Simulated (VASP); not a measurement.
Write the native input for VASP 6.6.1 that does the following.

```
Task                   : single point
Functional             : PBE
Dispersion             : D3(BJ)
Potentials or basis    : VASP PAW PBE potentials, release 64 (Mo_sv, Se)
Cutoff                 : 400 eV
k mesh                 : 15 × 15 × 1
Occupations            : gaussian, width 0.1 eV
Spin                   : no spin polarisation
Dipole correction      : yes
Further INCAR settings : ALGO = Normal; EDIFF = 1e-06; NBANDS = 20; NELMDL = -8
```

The structure of MoSe2 lies in POSCAR:

```
MoSe2
1.0
    3.2880000000      0.0000000000      0.0000000000
   -1.6440000000      2.8474915277      0.0000000000
    0.0000000000      0.0000000000     32.0000000000
Mo Se
1 2
Direct
    0.0000000000      0.0000000000      0.5000000000
    0.3333333333      0.6666666667      0.5554218750
    0.6666666667      0.3333333333      0.4445781250
```

These files were run (other wordings do the same):

INCAR

```
SYSTEM = MoSe2
ALGO = Normal ; DIPOL = 0.5 0.5 0.500
EDIFF = 1E-6 ; ENCUT = 400
GGA = PE ; GGA_COMPAT = .FALSE.
IDIPOL = 3 ; ISIF = 2
ISMEAR = 0 ; IVDW = 12
LASPH = .TRUE. ; LCHARG = .FALSE.
LDIPOL = .TRUE. ; LREAL = .FALSE.
LWAVE = .FALSE. ; NBANDS = 20
NELM = 120 ; NELMDL = -8
PREC = Accurate ; SIGMA = 0.1
```

KPOINTS

```
k-points
0
G
  15 15 1
  0 0 0
```

Potentials or basis: VASP PAW PBE potentials, release 64 (Mo_sv, Se).

The run is started by

```sh
$ cat potpaw_PBE.64/Mo_sv/POTCAR potpaw_PBE.64/Se/POTCAR > POTCAR
$ mpirun -np 1 vasp_std > vasp.out
```

It gave:

```
Largest force              : 0.773 eV/Å
Band gap on the k mesh     : zero (bands 13 and 14 overlap by 0.29 eV)
Dispersion energy per atom : -0.339 eV
```

Run time: 3.5 min on 1 thread of Intel Xeon 8481C, on a shared host, peak memory 0.38 GiB.
